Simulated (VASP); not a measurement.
A run of VASP 6.6.1:

The input POSCAR:

```
HfIrO3
1.0
    3.0480763200      0.0000000000      0.0000000000
    1.5240386600     -4.7909703600      0.0000000000
    0.0000000000      0.0000000000     -7.0806646600
Hf Ir O
2 2 6
Direct
    0.2496000000      0.5008000000      0.7500000000
    0.7504000000      0.4992000000      0.2500000000
    0.0000000000      0.0000000000      0.0000000000
    0.0000000000      0.0000000000      0.5000000000
    0.9251200000      0.1497600000      0.7500000000
    0.0748800000      0.8502400000      0.2500000000
    0.6267300000      0.7465400000      0.9500600000
    0.3732700000      0.2534600000      0.4500600000
    0.3732700000      0.2534600000      0.0499400000
    0.6267300000      0.7465400000      0.5499400000
```

The input INCAR.step1:

```
SYSTEM = HfIrO3
  ALGO = Normal
  EDIFF = 1E-4
  ENCUT = 520
  GGA = PE
  ISMEAR = -1
  LASPH = .True.
  LCHARG = .False.
  LDAU = .True.
  LDAUJ = 0 0 0
  LDAUL = -1 2 -1
  LDAUTYPE = 2
  LDAUU = 0 3.82 0
  LMAXMIX = 4
  LREAL = .False.
  LWAVE = .True.
  NBANDS = 48
  NELM = 150
  PREC = Accurate
  SIGMA = 0.1
```

File INCAR.step2:

```
SYSTEM = HfIrO3
  ALGO = Normal
  EDIFF = 1E-7
  ENCUT = 520
  ISIF = 2
  ISMEAR = -1
  ISTART = 1
  LASPH = .True.
  LCHARG = .True.
  LDAU = .True.
  LDAUJ = 0 0 0
  LDAUL = -1 2 -1
  LDAUPRINT = 1
  LDAUTYPE = 2
  LDAUU = 0 3.82 0
  LELF = .True.
  LMAXMIX = 4
  LMIXTAU = .True.
  LREAL = .False.
  LVHAR = .True.
  LWAVE = .False.
  METAGGA = R2SCAN
  NBANDS = 48
  NELM = 150
  PREC = Accurate
  SIGMA = 0.1
```

KPOINTS

```
k-points
0
Gamma
  6 6 3
  0 0 0
```

Potentials or basis: VASP PAW PBE potentials, release 64 (Hf_pv, Ir, O).

Launch:

```sh
$ cat potpaw_PBE.64/Hf_pv/POTCAR potpaw_PBE.64/Ir/POTCAR potpaw_PBE.64/O/POTCAR > POTCAR
$ cp INCAR.step1 INCAR
$ mpirun -np 1 vasp_std > vasp.out
$ cp INCAR.step2 INCAR
$ mpirun -np 1 vasp_std > vasp.out
```

Hardware: 1 thread of AMD EPYC 7R13 Processor (Zen 3), with other jobs on the host.

Task: Estimate the wall time of this run.

Result: Run time: 16 min on 1 thread of AMD EPYC 7R13 Processor (Zen 3), on a shared host, peak memory 0.27 GiB. Counts: k points 26.
